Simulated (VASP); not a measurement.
TeP2: single point with PBE

Crystal: TeP2.

```
Te P
1.0
     3.69529    0.00000    0.00000
     0.00000    3.69529    0.00000
     0.00000    0.00000    5.03496
Te P
1 2
Direct
  0.00000 0.00000 0.00000
  0.50000 0.50000 0.29491
  0.50000 0.50000 0.70509
```

```
Program                : VASP 6.6.1
Task                   : single point
Functional             : PBE
Potentials or basis    : VASP PAW PBE potentials, release 64 (Te, P)
Cutoff                 : 500 eV
k mesh                 : 12 × 12 × 10
Occupations            : gaussian, width 0.1 eV
Spin                   : no spin polarisation
Dipole correction      : no
Further INCAR settings : ALGO = Normal; EDIFF = 1e-06; NBANDS = 15
```

The pressure is -0.2 GPa, the largest force is 0.048 eV/Å and the band gap on the k mesh is zero (bands 8 and 9 overlap by 3.69 eV).

Forces on the atoms (eV/Å):
```
Te   0.000  0.000  0.000
P    0.000  0.000  0.048
P    0.000  0.000 -0.048
```

Stress tensor (GPa, compression positive):
```
-0.08  0.00  0.00
 0.00 -0.08  0.00
 0.00  0.00 -0.32
```

Levels at points of the mesh, in eV from the Fermi level:
| k point | band 4 | band 5 | band 6 | band 7 | band 8 | band 9 | band 10 | band 11 | band 12 | band 13 |
| --- | --- | --- | --- | --- | --- | --- | --- | --- | --- | --- |
| (0.00, 0.00, 0.00) | -3.44 | -3.22 | -3.22 | 0.31 | 1.61 | 1.61 | 1.76 | 1.76 | 3.03 | 3.91 |
| (0.50, 0.00, 0.00) | -6.46 | -3.75 | -2.68 | -1.48 | -0.40 | 0.66 | 2.08 | 4.14 | 4.25 | 6.34 |
| (0.50, 0.50, 0.00) | -6.19 | -6.19 | -4.82 | -1.58 | -0.69 | -0.69 | -0.02 | -0.02 | 4.76 | 8.55 |
| (0.00, 0.00, 0.50) | -3.60 | -2.43 | -2.43 | -1.30 | -1.30 | 0.86 | 1.92 | 3.82 | 4.59 | 4.59 |
| (0.50, 0.00, 0.50) | -5.48 | -1.61 | -0.87 | -0.69 | -0.28 | 0.53 | 0.70 | 1.48 | 3.18 | 5.63 |
| (0.50, 0.50, 0.50) | -5.54 | -5.54 | -3.59 | -3.59 | -2.31 | -1.10 | 3.11 | 4.33 | 4.33 | 7.98 |

Wall time 2.2 min on 1 thread of Intel Xeon 8481C, with other jobs on the host, peak memory 0.29 GiB.

Caveat: spin-orbit coupling is left out, which moves the levels of the heavy elements.
